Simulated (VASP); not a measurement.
KCl:

```
CELL_PARAMETERS angstrom
4.41006 0.00000 0.00000
-2.20503 3.81922 0.00000
0.00000 0.00000 7.73420
ATOMIC_POSITIONS crystal
K 0.00000 0.00000 0.00000
K 0.00000 0.00000 0.50000
Cl 0.33333 0.66667 0.25000
Cl 0.66667 0.33333 0.75000
```

* Program: VASP 6.6.1
* Task: relaxation of cell and atoms
* Functional: LDA
* Potentials or basis: VASP PAW LDA potentials, release 64 (K_sv, Cl)
* Cutoff: 600 eV
* k mesh: 6 × 6 × 4
* Occupations: fermi-dirac, width 0.02 eV
* Spin: no spin polarisation

At the start: pressure -2.4 GPa; volume 32.57 Å³/atom.

Question: Where does the relaxation end?

Answer: Over 9 steps the energy falls by 37.2 meV/atom and the volume is 28.23 Å³/atom (-13.3 %); space group P6_3/mmc (No. 194, to 0.1 Å) before and after.

The path:
| step | energy change (eV) | largest force (eV/Å) | pressure (GPa) | volume (Å³) |
| --- | --- | --- | --- | --- |
| 1 | 0.0000 | 0.0000 | -2.39 | 130.27 |
| 2 | -0.1089 | 0.0000 | -1.42 | 121.31 |
| 3 | -0.1475 | 0.0000 | -0.20 | 114.03 |
| 4 | -0.1481 | 0.0000 | 0.02 | 112.94 |
| 5 | -0.1481 | 0.0000 | -0.04 | 113.27 |
| 6 | -0.1483 | 0.0000 | -0.05 | 113.23 |
| 7 | -0.1487 | 0.0000 | -0.04 | 113.14 |
| 8 | -0.1487 | 0.0000 | -0.04 | 113.13 |
| 9 | -0.1487 | 0.0000 | 0.00 | 112.91 |

Final structure:
```cif
data_structure
_symmetry_space_group_name_H-M 'P 1'
_symmetry_Int_Tables_number 1
_cell_length_a 4.1952
_cell_length_b 4.1952
_cell_length_c 7.4078
_cell_angle_alpha 90.000
_cell_angle_beta 90.000
_cell_angle_gamma 120.000
_cell_volume 112.91
loop_
_atom_site_label
_atom_site_type_symbol
_atom_site_fract_x
_atom_site_fract_y
_atom_site_fract_z
_atom_site_occupancy
K1 K 0.00000 0.00000 0.00000 1
K2 K 0.00000 0.00000 0.50000 1
Cl1 Cl 0.33333 0.66667 0.25000 1
Cl2 Cl 0.66667 0.33333 0.75000 1
```

Run time: the LDA cell relaxation behind this (4 atoms in its input) needed 8.3 min on one MPI rank of Intel Xeon 8259CL. Command: `mpirun -np 1 vasp_std > vasp.out`. The host was shared with other jobs, which can slow a run.
